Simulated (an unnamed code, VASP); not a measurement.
# H in VASP and in the unnamed code

```
CELL_PARAMETERS angstrom
6.46009 0.00000 0.00000
0.00000 6.77887 0.00000
0.00000 0.00000 24.33178
ATOMIC_POSITIONS crystal
H 0.00001 0.02400 0.62846
H 0.99954 0.91248 0.62533
H 0.50010 0.91889 0.62578
H 0.49994 0.03079 0.62805
```

Alike in both runs: task single point; functional PBE; dispersion D3(BJ); k mesh 3 × 2 × 1; occupations gaussian, width 0.05 eV; no spin polarisation.

```csv
,VASP,unnamed code
version,VASP 6.6.1,unnamed code
potentials or method,"VASP PAW PBE potentials, release 64 (H)","scalar-relativistic, plane waves, PAW"
plane-wave cutoff (eV),400,420
valence electrons in the cell,4,4
```

```tsv
	VASP	unnamed code	unnamed code less VASP
gap on the k mesh at the Fermi level (eV)	9.18	9.18	+0.005
rms of the force components (eV/Å)	0.184	0.195	+0.0107
```

Atom by atom the forces differ by 0.011 eV/Å (rms over components).

The k mesh is coarse, so the values compare programs but aren't converged.

How long it took:

- unnamed code: 0.91 s of wall time on 4 threads of an Intel Xeon 6975P-C (Granite Rapids), started by `dft run input.yaml --threads 4 --pin off --max-ram 10240MiB --backend cpu --events-out ev --progress --plain --runs-dir out`.

Each run was timed once on a host shared with other jobs, which can slow it. A time includes anything else that the run computed. The unnamed code was a development build.
